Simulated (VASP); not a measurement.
Write the native input for VASP 6.6.1 that does the following.

| Item | Value |
| --- | --- |
| Task | single point |
| Functional | PBE |
| Potentials or basis | VASP PAW PBE potentials, release 64 (Nd_3, Y_sv, Cl), 4f in core |
| Cutoff | 500 eV |
| k mesh | 4 × 4 × 4 |
| Occupations | gaussian, width 0.2 eV |
| Spin | no spin polarisation |
| Dipole correction | no |
| Mended | yes |
| Further INCAR settings | ALGO = Normal; EDIFF = 1e-06; NBANDS = 34 |

The structure of Nd2Y2Cl lies in POSCAR:

```
Nd2Y2Cl
1.0
   -2.5810730282      2.5810730282      6.7124971011
    2.5810730282     -2.5810730282      6.7124971011
    2.5810730282      2.5810730282     -6.7124971011
Nd Y Cl
2 2 1
Direct
    0.7500000000      0.2500000000      0.5000000000
    0.2500000000      0.7500000000      0.5000000000
    0.5000000000      0.0000000000      0.5000000000
    0.0000000000      0.5000000000      0.5000000000
    0.0000000000      0.0000000000      0.0000000000
```

The cell was built from a structure type or drawn by symmetry, and may not be a known phase.

These files were run (other wordings do the same):

INCAR

```
  PREC = Accurate
  ENCUT = 500
  EDIFF = 1E-6
  ISMEAR = 0
  SIGMA = 0.2
  LREAL = False
  LASPH = True
  NELM = 200
  ALGO = Normal
  ISIF = 2
  LWAVE = False
  LCHARG = True
  GGA = PE
  LELF = True
  LVHAR = True
  NBANDS = 34
  GGA_COMPAT = False
  LMAXMIX = 6
```

KPOINTS

```
regular mesh
0
Gamma
  4 4 4
```

Potentials or basis: VASP PAW PBE potentials, release 64 (Nd_3, Y_sv, Cl), 4f in core.

Run with:

```sh
$ cat potpaw_PBE.64/Nd_3/POTCAR potpaw_PBE.64/Y_sv/POTCAR potpaw_PBE.64/Cl/POTCAR > POTCAR
$ mpirun -np 1 vasp_std > vasp.out
```

Results of the run:

```
Pressure               : 0.1 GPa
Band gap on the k mesh : zero (an odd number of electrons rules out a gap without spin polarisation)
```

Caveat: spin-orbit coupling is left out, which moves the levels of the heavy elements; the 4f electrons are frozen in the core, so they carry no moment and show no levels; an odd number of electrons without spin polarisation forces a metal; a magnetic or distorted state may lie lower; the run has no spin polarisation.

Run time: 96 s on 1 thread of Intel(R) Xeon(R) 6975P-C (Granite Rapids) (shared host), peak memory 0.43 GiB.
